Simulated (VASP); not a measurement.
Write the native input for VASP 6.6.1 that does the following.

| Quantity | Value |
| --- | --- |
| Task | single point |
| Functional | r2SCAN |
| Potentials or basis | VASP PAW PBE potentials, release 64 (Ta_pv, N) |
| Cutoff | 660 eV |
| k mesh | 8 × 8 × 8 |
| Occupations | gaussian, width 0.1 eV |
| Spin | no spin polarisation |
| Dipole correction | no |
| Further INCAR settings | ALGO = Normal; EDIFF = 1e-06; NBANDS = 15 |

Crystal: TaN.

```
CELL_PARAMETERS angstrom
0.00000 2.21132 2.21132
2.21132 0.00000 2.21132
2.21132 2.21132 0.00000
ATOMIC_POSITIONS crystal
Ta 0.50000 0.50000 0.50000
N 0.00000 0.00000 0.00000
```

The input as run:

POSCAR

```
TaN
1.0
    0.0000000000      2.2113230000      2.2113230000
    2.2113230000      0.0000000000      2.2113230000
    2.2113230000      2.2113230000      0.0000000000
Ta N
1 1
Direct
    0.5000000000      0.5000000000      0.5000000000
    0.0000000000      0.0000000000      0.0000000000
```

INCAR.step1

```
SYSTEM = TaN
PREC = Accurate ; ENCUT = 660
ISMEAR = 0 ; SIGMA = 0.1
LREAL = .False. ; LASPH = .True.
NELM = 120 ; NBANDS = 15
GGA = PE ; ALGO = Normal
EDIFF = 1E-5 ; LWAVE = .True.
LCHARG = .False. ; GGA_COMPAT = .False.
```

INCAR.step2

```
SYSTEM = TaN
PREC = Accurate ; ENCUT = 660
EDIFF = 1E-6 ; ISMEAR = 0
SIGMA = 0.1 ; LREAL = .False.
LASPH = .True. ; NELM = 120
ALGO = Normal ; ISIF = 2
LWAVE = .False. ; LCHARG = .True.
METAGGA = R2SCAN ; LMIXTAU = .True.
LELF = .True. ; LVHAR = .True.
NBANDS = 15 ; ISTART = 1
GGA_COMPAT = .False.
```

KPOINTS

```
Automatic mesh
0
Gamma
  8 8 8
  0 0 0
```

Potentials or basis: VASP PAW PBE potentials, release 64 (Ta_pv, N).

Command:

```console
$ cat potpaw_PBE.64/Ta_pv/POTCAR potpaw_PBE.64/N/POTCAR > POTCAR
$ cp INCAR.step1 INCAR
$ mpirun -np 1 vasp_std > vasp.out
$ cp INCAR.step2 INCAR
$ mpirun -np 1 vasp_std > vasp.out
```

It gave:

- Pressure: -4.0 GPa
- Band gap on the k mesh: zero (bands 8 and 9 overlap by 3.99 eV)

Caveat: the cell stands under tension; the PAW data sets were made with another functional, which shifts forces and pressure a little; spin-orbit coupling is left out, which moves the levels of the heavy elements.

Run time: 52 s on 1 thread of Intel Xeon 8481C, with other jobs on the host, peak memory 0.17 GiB.
